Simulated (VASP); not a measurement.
Here is a VASP 6.6.1 calculation.

The input INCAR:

```
ALGO     = Normal         # electronic algorithm
EDIFF    = 1E-7           # SCF threshold, eV
EDIFFG   = -0.04          # ionic threshold
ENCUT    = 600            # plane-wave cutoff, eV
GGA      = PE             # functional
GGA_COMPAT= F            
IBRION   = 2              # ionic algorithm
ISIF     = 3              # what is computed and relaxed
ISMEAR   = 0              # smearing method
LASPH    = T              # aspherical terms in the spheres
LCHARG   = F              # write CHGCAR
LREAL    = F              # projectors in reciprocal space
LWAVE    = F              # write WAVECAR
NELM     = 120            # most SCF steps
NELMIN   = 4            
NSW      = 90             # ionic steps
PREC     = Accurate       # precision mode
SIGMA    = 0.1            # smearing width, eV
```

Contents of KPOINTS:

```
k-points
0
Gamma
  6 6 2
```

POSCAR

```
Zn4S3O
1.0
    3.6586814900      0.0000000000      0.0000000000
    0.0000000000      3.6586814900      0.0000000000
    0.0000000000      0.0000000000     10.3483139500
Zn S O
4 3 1
Direct
    0.5000000000      0.0000000000      0.6250000000
    0.0000000000      0.5000000000      0.8750000000
    0.5000000000      0.0000000000      0.1250000000
    0.0000000000      0.5000000000      0.3750000000
    0.0000000000      0.0000000000      0.7500000000
    0.5000000000      0.5000000000      0.0000000000
    0.0000000000      0.0000000000      0.2500000000
    0.5000000000      0.5000000000      0.5000000000
```

Potentials or basis: VASP PAW PBE potentials, release 64 (Zn, S, O).

The run is started by

```console
$ cat potpaw_PBE.64/Zn/POTCAR potpaw_PBE.64/S/POTCAR potpaw_PBE.64/O/POTCAR > POTCAR
$ mpirun -np 1 vasp_std > vasp.out
```

**Question.** Estimate the space group after relaxing (to 0.1 Å).

**Answer.** P-4m2 (No. 115).

**Question.** What does it give for the relaxed cell?

**Answer.** a = 3.732 Å, b = 3.732 Å, c = 10.306 Å, α = 90.00°, β = 90.00°, γ = 90.00°.

**Question.** What does it give for the band gap on the k mesh?

**Answer.** 1.32 eV.

Stress tensor (GPa, compression positive):
```
-0.02  0.00  0.00
 0.00 -0.02  0.00
 0.00  0.00 -0.21
```

Cost: the PBE cell relaxation behind this (8 atoms in its input) took 14 min of wall time on one MPI rank of virtual AMD Turin. The host was shared with other jobs.
